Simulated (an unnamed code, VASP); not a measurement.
**Two plane-wave programs on SnO2**

```xyz
6
Lattice="-2.0001 2.0001 5.1237 2.0001 -2.0001 5.1237 2.0001 2.0001 -5.1237" Properties=species:S:1:pos:R:3 pbc="T T T"
Sn    0.0000    0.0000    0.0000
Sn    0.0000    2.0001    2.5618
O     0.0000    2.0001    0.4767
O     0.0000    0.0000    2.0851
O     0.0000    2.0001    4.6469
O     0.0000    0.0000    8.1623
```

Alike in both runs: task relaxation of cell and atoms; functional PBEsol; k mesh 9 × 9 × 9; occupations fermi-dirac, width 0.05 eV; no spin polarisation.

```csv
,VASP,unnamed code
version,VASP 6.6.1,unnamed code
potentials or method,"VASP PAW PBE potentials, release 64 (Sn_d, O)",unnamed-code PAW
plane-wave cutoff (eV),600,420
valence electrons in the cell,52,52
```

```tsv
	VASP	unnamed code	unnamed code less VASP
gap on the k mesh at the Fermi level, each at its own relaxed structure (eV)	1.50	1.54	+0.032
relaxed volume (Å³/atom)	13.77	13.74	-0.028
relaxed length of the cell vector where the two differ most in proportion (Å)	5.858	5.857	-0.0012
```

VASP's potentials were made for PBE, not for PBEsol.

Noted on the unnamed code's run: odd divisions of the mesh miss points on the zone boundary, where band edges often lie, so the gap on the mesh can be too wide; the plane-wave basis is chosen anew once the cell has moved, so the energies of steps on either side of that aren't comparable.

Cost of the runs:

- unnamed code: 15 s of wall time on 2 threads of an AMD EPYC 9R45 (Zen 5), started by `dft run input.yaml --threads 2 --pin off --max-ram 5632MiB --backend cpu --events-out ev --progress --plain --runs-dir out`.

Each time is that of a single run on a host shared with other jobs, which can slow it. The unnamed code's time covers its whole relaxation, of 8 steps. The unnamed code was a development build.
